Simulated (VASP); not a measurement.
# BN (P6_3/mmc) in VASP: notebook

The runs below take BN through relaxation of cell and atoms, single point, with PBE+D3(BJ).

All numbers are computed with VASP 6.6.1; they aren't measurements. Logs are shortened: lines on timing, memory, paths and dates and some standing lists are left out, and cuts for length are marked.

## Step 1: The cell of the first run

It takes space group P6_3/mmc (No. 194, hexagonal). The conventional cell has a = 2.484 Å, b = 2.484 Å, c = 5.570 Å, α = 90.00°, β = 90.00°, γ = 120.00°. B (site symmetry -6m2) has 3 N at 1.43 Å within 1.9 Å. Within 1.9 Å of N (site symmetry -6m2) lie 3 B at 1.43 Å.

## Step 2: Relaxation of cell and atoms, PBE+D3(BJ), target pressure 12.5 GPa, at which the enthalpy is minimised

INCAR

```
  ALGO = Normal
  EDIFF = 1E-7
  EDIFFG = -0.002
  ENCUT = 600
  GGA = PE
  GGA_COMPAT = F
  IBRION = 2
  ISIF = 3
  ISMEAR = 0
  IVDW = 12
  LASPH = T
  LCHARG = F
  LREAL = F
  LWAVE = F
  NELM = 120
  NELMIN = 4
  NSW = 100
  PREC = Accurate
  PSTRESS = 125.0
  SIGMA = 0.02
```

KPOINTS

```
k-points
0
Gamma
  12 12 4
```

POSCAR

```
BN
1.0
    2.4837456012      0.0000000000      0.0000000000
   -1.2418728006      2.1509867872      0.0000000000
    0.0000000000      0.0000000000      5.5697372133
B N
2 2
Direct
    0.3333333333      0.6666666667      0.2500000000
    0.6666666667      0.3333333333      0.7500000000
    0.3333333333      0.6666666667      0.7500000000
    0.6666666667      0.3333333333      0.2500000000
```

Potentials or basis: VASP PAW PBE potentials, release 64 (B, N).

Run with:

```console
$ cat potpaw_PBE.64/B/POTCAR potpaw_PBE.64/N/POTCAR > POTCAR
$ mpirun -np 1 vasp_std > vasp.out
```

OUTCAR:

```text
EDIFF = 1E-7
   EDIFFG = -0.002
   ENCUT = 600
   GGA = PE
   IBRION = 2
   ISIF = 3
   ISMEAR = 0
   IVDW = 12
   LASPH = T
   LREAL = F
   NELM = 120
   NELMIN = 4
   NSW = 100
   PREC = Accurate
   PSTRESS = 125.0
 IVDW          = 12

 ion  position               nearest neighbor table
   1  0.333  0.667  0.250-   4 1.43   4 1.43   4 1.43
   2  0.667  0.333  0.750-   3 1.43   3 1.43   3 1.43
   3  0.333  0.667  0.750-   2 1.43   2 1.43   2 1.43
   4  0.667  0.333  0.250-   1 1.43   1 1.43   1 1.43

  LATTYP: Found a hexagonal cell.
 ALAT       =     2.4837456012
 C/A-ratio  =     2.2424749180

  Lattice vectors:

 A1 = (   2.4837456012,   0.0000000000,   0.0000000000)
 A2 = (  -1.2418728006,   2.1509867872,   0.0000000000)
 A3 = (   0.0000000000,   0.0000000000,   5.5697372133)

Analysis of symmetry for initial positions (statically):
=====================================================================
 Subroutine PRICEL returns:
 Original cell was already a primitive cell.

 Routine SETGRP: Setting up the symmetry group for a
 hexagonal supercell.

 Subroutine GETGRP returns: Found 24 space group operations
 (whereof 12 operations were pure point group operations)
 out of a pool of 24 trial point group operations.

The static configuration has the point symmetry D_3d.
 The point group associated with its full space group is D_6h.

Analysis of symmetry for dynamics (positions and initial velocities):
=====================================================================
 Subroutine PRICEL returns:
 Original cell was already a primitive cell.

 Routine SETGRP: Setting up the symmetry group for a
 hexagonal supercell.

 Subroutine GETGRP returns: Found 24 space group operations
 (whereof 12 operations were pure point group operations)
 out of a pool of 24 trial point group operations.

The dynamic configuration has the point symmetry D_3d.
 The point group associated with its full space group is D_6h.

 Subroutine INISYM returns: Found 24 space group operations
 (whereof 12 operations are pure point group operations),
 and found     1 'primitive' translations

----------------------------------------------------------------------------------------

                                     Primitive cell

  volume of cell :      29.7563

  direct lattice vectors                    reciprocal lattice vectors
     2.483745601  0.000000000  0.000000000     0.402617724  0.232451451  0.000000000
    -1.241872801  2.150986787  0.000000000     0.000000000  0.464902902  0.000000000
     0.000000000  0.000000000  5.569737213     0.000000000  0.000000000  0.179541684

  length of vectors
     2.483745601  2.483745601  5.569737213     0.464902902  0.464902902  0.179541684

  position of ions in fractional coordinates (direct lattice)
     0.333333333  0.666666667  0.250000000
     0.666666667  0.333333333  0.750000000
     0.333333333  0.666666667  0.750000000
     0.666666667  0.333333333  0.250000000

  ion indices of the primitive-cell ions
   primitive index   ion index
                 1           1
                 2           2
                 3           3
                 4           4

----------------------------------------------------------------------------------------

 KPOINTS: k-points

Automatic generation of k-mesh.
 Grid dimensions read from file:
 generate k-points for:   12   12    4

 Generating k-lattice:

  Cartesian coordinates                     Fractional coordinates (reciprocal lattice)
     0.033551477  0.019370954  0.000000000     0.083333333  0.000000000  0.000000000
     0.000000000  0.038741909  0.000000000     0.000000000  0.083333333  0.000000000
     0.000000000  0.000000000  0.044885421     0.000000000  0.000000000  0.250000000

  Length of vectors
     0.038741909  0.038741909  0.044885421

  Shift w.r.t. Gamma in fractional coordinates (k-lattice)
     0.000000000  0.000000000  0.000000000

 Subroutine IBZKPT returns following result:
 ===========================================

 Found     57 irreducible k-points:

 Following reciprocal coordinates:
            Coordinates               Weight
  0.000000  0.000000  0.000000      1.000000
  0.083333  0.000000  0.000000      6.000000
  0.166667  0.000000  0.000000      6.000000
  0.250000  0.000000  0.000000      6.000000
  0.333333  0.000000  0.000000      6.000000
  0.416667  0.000000  0.000000      6.000000
[... 16 lines left out ...]
  0.250000  0.000000  0.250000     12.000000
  0.333333  0.000000  0.250000     12.000000
 [... further k-points ...]
   k-points           NKPTS =     57   k-points in BZ     NKDIM =     57   number of bands    NBANDS=     12
   number of dos      NEDOS =    301   number of ions     NIONS =      4
   total plane-waves  NPLWV =  19200
   dimension x,y,z NGX =    20 NGY =   20 NGZ =   48
   dimension x,y,z NGXF=    40 NGYF=   40 NGZF=   96
   ions per type =               2   2
   NGX,Y,Z   is equivalent  to a cutoff of  13.39, 13.39, 14.33 a.u.
   NGXF,Y,Z  is equivalent  to a cutoff of  26.77, 26.77, 28.65 a.u.
 SYSTEM =  unknown system
   PREC   = accura    normal or accurate (medium, high low for compatibility)
   ISTART =      0    job   : 0-new  1-cont  2-samecut
   ICHARG =      2    charge: 1-file 2-atom 10-const
   ISPIN  =      1    spin polarized calculation?
   LNONCOLLINEAR =      F non collinear calculations
   LSORBIT =      F    spin-orbit coupling
   LASPH  =      T    aspherical Exc in radial PAW
   ENCUT  =  600.0 eV  44.10 Ry    6.64 a.u.   4.96  4.96 11.12*2*pi/ulx,y,z
   NELM   =    120;   NELMIN=  4; NELMDL= -5     # of ELM steps
   EDIFF  = 0.1E-06   stopping-criterion for ELM
   LREAL  =      F    real-space projection
   EDIFFG = -.2E-02   stopping-criterion for IOM
   NSW    =    100    number of steps for IOM
   IBRION =      2    ionic relax: 0-MD 1-quasi-New 2-CG
   NFREE  =      1    steps in history (QN), initial steepest desc. (CG)
   ISIF   =      3    stress and relaxation
   ISYM   =      2    0-nonsym 1-usesym 2-fastsym
   POTIM  = 0.5000    time-step for ionic-motion
   TEBEG  =    0.0;   TEEND  =   0.0 temperature during run
   PSTRESS=  125.0 pullay stress
   NELECT =      16.0000    total number of electrons
   NUPDOWN=      -1.0000    fix difference up-down
   EMIN   =  10.00;   EMAX   =-10.00  energy-range for DOS
   EFERMI =   0.00;   METHOD = LEGACY
   ISMEAR =     0;   SIGMA  =   0.02  broadening in eV -4-tet -1-fermi 0-gaus
   EFERMI_NEDOS =   21; number of points for ismear=-14 and -15
   IALGO  =     38    algorithm
   IMIX   =      4    mixing-type and parameters
     AMIX     =   0.40;   BMIX     =  1.00
     AMIX_MAG =   1.60;   BMIX_MAG =  1.00
  volume/ion in A,a.u.               =       7.44        50.20
  Fermi-wavevector in a.u.,A,eV,Ry     =   1.331236  2.515671 24.112090  1.772189
  Thomas-Fermi vector in A             =   2.460262
   LORBIT       =      0    0 simple, 1 ext, 2 COOP (PROOUT), +10 PAW based schemes
   GGA     = PE    functional components
   LHFCALC =     F    Hartree Fock is set to
   AEXX    =    0.0000 exact exchange contribution
   IVDW    =    12    specifies the selected vdW correction
   LEPSILON=     F    determine dielectric tensor
   LRPA    =     F    only Hartree local field effects (RPA)
 conjugate gradient relaxation of ions
 non-spin polarized calculation
 Gauss-broadening in eV      SIGMA  =   0.02
  energy-cutoff  :      600.00
  volume of cell :       29.76
 maximum number of plane-waves:      1014
 NGX is ok and might be reduce to    20

--------------------------------------- Ionic step        1  -------------------------------------------

 number of electron      16.0000000 magnetization

 Free energy of the ion-electron system (eV)
  ---------------------------------------------------
  ext. energy  EPLUGINS =         0.00000000
  ---------------------------------------------------
  free energy    TOTEN  =       -34.83579890 eV

  energy without entropy =      -34.83579890  energy(sigma->0) =      -34.83579890

------------------------ aborting loop because EDIFF is reached ----------------------------------------

 Edisp (eV)   -0.70380

 E8    (eV) :    -0.2093

  FORCE on cell =-STRESS in cart. coord.  units (eV):
  Direction    XX          YY          ZZ          XY          YZ          ZX
  --------------------------------------------------------------------------------------
  -------------------------------------------------------------------------------------
  Total       2.31103     2.31103     2.26029     0.00000    -0.00000     0.00000
  in kB     124.43319   124.43319   121.70121     0.00000    -0.00000     0.00000
  external pressure =       -1.48 kB  Pullay stress =      125.00 kB
[... 333 lines left out ...]
  enthalpy is  TOTEN    =       -33.2181276273 eV   P V=        2.3160125192

--------------------------------------- Ionic step        9  -------------------------------------------

 number of electron      16.0000000 magnetization

 Free energy of the ion-electron system (eV)
  ---------------------------------------------------
  ext. energy  EPLUGINS =         0.00000000
  ---------------------------------------------------
  free energy    TOTEN  =       -34.82720327 eV

  energy without entropy =      -34.82720327  energy(sigma->0) =      -34.82720327

 E-fermi :   4.2760     XC(G=0): -11.2985

 val. band max:        4.1668537179   @ k =   0.2500   0.2500   0.0000
 cond. band min:       8.1774016359   @ k =   0.5000   0.0000   0.2500
 fundamental gap:      4.0105479180
 Fermi energy:         4.2760243226

 k-point     1 :       0.0000    0.0000    0.0000
  band No.  band energies     occupation
      1     -14.3240      2.00000
      2     -13.3244      2.00000
      3      -3.3673      2.00000
      4       1.2472      2.00000
      5       2.6273      2.00000
      6       2.6273      2.00000
      7       2.8137      2.00000
      8       2.8137      2.00000
      9      10.9389      0.00000
     10      15.5501      0.00000
     11      15.5501      0.00000
     12      16.0040      0.00000
[... 331 lines left out ...]
 k-point    24 :       0.3333    0.0000    0.2500
  band No.  band energies     occupation
      1     -12.1167      2.00000
      2     -11.5901      2.00000
      3      -3.0843      2.00000
      4      -2.8135      2.00000
      5       0.0672      2.00000
      6       0.3136      2.00000
      7       0.5101      2.00000
      8       2.7426      2.00000
      9      10.5949      0.00000
     10      12.2705      0.00000
     11      14.1145      0.00000
     12      14.2949      0.00000

 [... further k-points ...]

------------------------ aborting loop because EDIFF is reached ----------------------------------------

 Edisp (eV)   -0.70596

 E8    (eV) :    -0.2100

  FORCE on cell =-STRESS in cart. coord.  units (eV):
  Direction    XX          YY          ZZ          XY          YZ          ZX
  --------------------------------------------------------------------------------------
  -------------------------------------------------------------------------------------
  Total       2.31525     2.31525     2.32061     0.00000     0.00000     0.00000
  in kB     125.01150   125.01150   125.30134     0.00000     0.00000     0.00000
  external pressure =        0.11 kB  Pullay stress =      125.00 kB
[... 19 lines left out ...]
  FREE ENERGIE OF THE ION-ELECTRON SYSTEM (eV)
  ---------------------------------------------------
  free  energy   TOTEN  =       -35.5331610069 eV

  energy  without entropy=      -35.5331610069  energy(sigma->0) =      -35.53316101

  enthalpy is  TOTEN    =       -33.2181277058 eV   P V=        2.3150333011

 reached required accuracy - stopping structural energy minimisation
```

Wall time 92 s (1 thread of Intel Xeon (Emerald Rapids), shared host); peak memory 0.17 GiB.

Results:

```
Free energy                                                : -35.5332 eV
Relaxed volume                                             : 7.42 Å³/atom
Relaxed cell                                               : a = 2.484 Å, b = 2.484 Å, c = 5.554 Å, α = 90.00°, β = 90.00°, γ = 120.00°
Space group after relaxing (to 0.1 Å)                      : P6_3/mmc (No. 194)
Energy change on relaxing (the run minimises the enthalpy) : +1.6 meV/atom
Ionic steps                                                : 9
Pressure after relaxing                                    : 12.5 GPa
Band gap on the k mesh                                     : 4.01 eV (least direct gap 4.35 eV)
Dispersion energy per atom                                 : -0.176 eV
```

The path:
| step | energy change (eV) | largest force (eV/Å) | pressure (GPa) | volume (Å³) |
| --- | --- | --- | --- | --- |
| 1 | 0.0000 | 0.0000 | 12.35 | 29.76 |
| 2 | 0.0023 | 0.0000 | 12.52 | 29.73 |
| 3 | 0.0042 | 0.0000 | 12.65 | 29.70 |
| 4 | 0.0045 | 0.0000 | 12.57 | 29.70 |
| 5 | 0.0050 | 0.0000 | 12.45 | 29.69 |
| 6 | 0.0050 | 0.0000 | 12.44 | 29.69 |
| 7 | 0.0050 | 0.0000 | 12.43 | 29.69 |
| 8 | 0.0055 | 0.0000 | 12.45 | 29.69 |
| 9 | 0.0064 | 0.0000 | 12.51 | 29.67 |

Final structure:
```
CELL_PARAMETERS angstrom
2.48377 0.00000 0.00000
-1.24188 2.15100 0.00000
0.00000 0.00000 5.55400
ATOMIC_POSITIONS crystal
B 0.33333 0.66667 0.25000
B 0.66667 0.33333 0.75000
N 0.33333 0.66667 0.75000
N 0.66667 0.33333 0.25000
```

Levels at points of the mesh, in eV from the valence-band top:
```tsv
k point	band 6	band 7	band 8	band 9	band 10	band 11
(0.00, 0.00, 0.00)	-1.54	-1.35	-1.35	6.77	11.38	11.38
(0.50, 0.00, 0.00)	-4.17	-2.47	-0.25	4.10	6.71	9.70
(0.00, 0.00, 0.50)	-1.45	-1.45	-1.45	10.04	10.04	11.60
(0.50, 0.00, 0.50)	-4.32	-1.14	-1.14	4.60	4.60	10.10
```

Caveat: the cell is relaxed towards a set pressure, so the run minimises the enthalpy, not the energy. Expect the measured gap to be larger: semilocal functionals such as PBE lack the derivative discontinuity.

## Step 3: Single point, PBE+D3(BJ)

This run uses another cell than the first one, of 7.09 Å³/atom.

INCAR

```
SYSTEM = BN
PREC = Accurate ; ENCUT = 600
EDIFF = 1E-6 ; ISMEAR = 0
SIGMA = 0.02 ; LREAL = .FALSE.
LASPH = .TRUE. ; NELM = 120
ALGO = Normal ; ISIF = 2
LWAVE = .FALSE. ; LCHARG = .TRUE.
GGA = PE ; IVDW = 12
LELF = .TRUE. ; LVHAR = .TRUE.
NBANDS = 16 ; GGA_COMPAT = .FALSE.
```

KPOINTS

```
regular mesh
0
G
  18 18 6
  0 0 0
```

POSCAR

```
BN
1.0
    2.4751711945      0.0000000000      0.0000000000
   -1.2375855973      2.1435611332      0.0000000000
    0.0000000000      0.0000000000      5.3415478800
B N
2 2
Direct
    0.3333333333      0.6666666667      0.2500000000
    0.6666666667      0.3333333333      0.7500000000
    0.3333333333      0.6666666667      0.7500000000
    0.6666666667      0.3333333333      0.2500000000
```

Potentials or basis: VASP PAW PBE potentials, release 64 (B, N).

Run with:

```console
$ cat potpaw_PBE.64/B/POTCAR potpaw_PBE.64/N/POTCAR > POTCAR
$ mpirun -np 1 vasp_std > vasp.out
```

Run time: 92 s. Hardware: 1 thread of Intel Xeon 8481C, shared host; peak memory 0.21 GiB.

It converged, with:

```yaml
Free_energy: -35.4022 eV
Pressure: 18.6 GPa
Band_gap_on_the_k_mesh: 3.96 eV (least direct gap 4.35 eV)
Dispersion_energy_per_atom: -0.185 eV
```

Stress tensor (GPa, compression positive):
```
18.72  0.00  0.00
 0.00 18.72  0.00
 0.00  0.00 18.45
```

Levels at points of the mesh, in eV from the valence-band top:
```csv
k point,band 5,band 6,band 7,band 8,band 9,band 10,band 11,band 12
"(0.00, 0.00, 0.00)",-1.68,-1.68,-1.43,-1.43,7.21,11.27,11.27,11.85
"(0.50, 0.00, 0.00)",-4.65,-4.27,-2.86,-0.35,4.11,7.01,9.54,10.10
"(0.00, 0.00, 0.50)",-1.56,-1.56,-1.56,-1.56,10.61,10.61,11.55,11.55
"(0.50, 0.00, 0.50)",-4.47,-4.47,-1.26,-1.26,4.52,4.52,10.10,10.10
```

Caveat: the cell stands under pressure. A k mesh can miss the band edges.
